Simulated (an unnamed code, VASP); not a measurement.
# One calculation of Ge4I, two programs

The input INCAR:

```
SYSTEM = Ge4I
ALGO = Normal
EDIFF = 1E-6
EDIFFG = -0.04
ENCUT = 600
GGA = PE
IBRION = 2
ISIF = 3
ISMEAR = 0
LASPH = .TRUE.
LCHARG = .FALSE.
LREAL = .FALSE.
LWAVE = .FALSE.
NELM = 60
NSW = 90
PREC = Accurate
SIGMA = 0.1
```

KPOINTS

```
k-points
0
G
  4 4 4
  0 0 0
```

POSCAR

```
Ge4I
1.0
    4.4972631700      0.0000000000      0.0000000000
    0.0000000000      4.4972631700      0.0000000000
    0.0000000000      0.0000000000      6.3600905700
Ge I
4 1
Direct
    0.5000000000      0.0000000000      0.2500000000
    0.0000000000      0.5000000000      0.7500000000
    0.5000000000      0.0000000000      0.7500000000
    0.0000000000      0.5000000000      0.2500000000
    0.0000000000      0.0000000000      0.0000000000
```

Input for the unnamed code:

```yaml
crystal:
  lattice:
    - [4.49726317, 0.0, 0.0]
    - [0.0, 4.49726317, 0.0]
    - [0.0, 0.0, 6.36009057]
  atoms:
    - { symbol: Ge, position: [0.5, 0.0, 0.25] }
    - { symbol: Ge, position: [0.0, 0.5, 0.75] }
    - { symbol: Ge, position: [0.5, 0.0, 0.75] }
    - { symbol: Ge, position: [0.0, 0.5, 0.25] }
    - { symbol: I, position: [0.0, 0.0, 0.0] }
basis:
  ecutwfc: 420
kpoints:
  mp_grid: { grid: [4, 4, 4] }
hamiltonian:
  xc: pbe
scf:
  occupations: { method: gaussian, width: 0.1 }
  lower_state_search: "off"
output:
  forces: true
  stress: true
  eigenvalues: true
relax:
  adjacent_minimum: "off"
  f_tol: 0.04
  max_steps: 70
  cell: { stress_tol: 0.4 }
```

Change from the starting cell: ordered vacancies on the anion sites of antifluorite (P4/mmm, No. 123).

Alike in both runs: task relaxation of cell and atoms; functional PBE; k mesh 4 × 4 × 4; occupations gaussian, width 0.1 eV; no spin polarisation.

|  | VASP | unnamed code |
| --- | --- | --- |
| version | VASP 6.6.1 | unnamed code |
| potentials or method | VASP PAW PBE potentials, release 64 (Ge_d, I) | scalar-relativistic, plane waves, PAW |
| plane-wave cutoff (eV) | 600 | 420 |
| valence electrons in the cell | 63 | 73 |

|  | VASP | unnamed code | unnamed code less VASP |
| --- | --- | --- | --- |
| gap on the k mesh at the Fermi level, each at its own relaxed structure (eV) | none | none | - |
| relaxed volume (Å³/atom) | 24.64 | 24.69 | +0.051 |
| relaxed length of the cell vector where the two differ most in proportion (Å) | 8.450 | 8.459 | +0.0089 |

A gap of «none» marks a metal or a gap that the smearing closes. VASP's potentials hold 63 valence electrons a cell and the unnamed code's 73, so a difference there can come from the potentials and not from the codes.

Spin-orbit coupling is off throughout.

Time and hardware:

- unnamed code: 127 s of wall time on 1 thread of an Arm Neoverse V1, started by `dft run input.yaml --threads 1 --pin off --max-ram 2048MiB --backend cpu --events-out ev --progress --plain --runs-dir out`.

Each time is that of a single run on a host shared with other jobs, which can slow it. The unnamed code's time covers its whole relaxation, of 16 steps. The unnamed code was a development build.
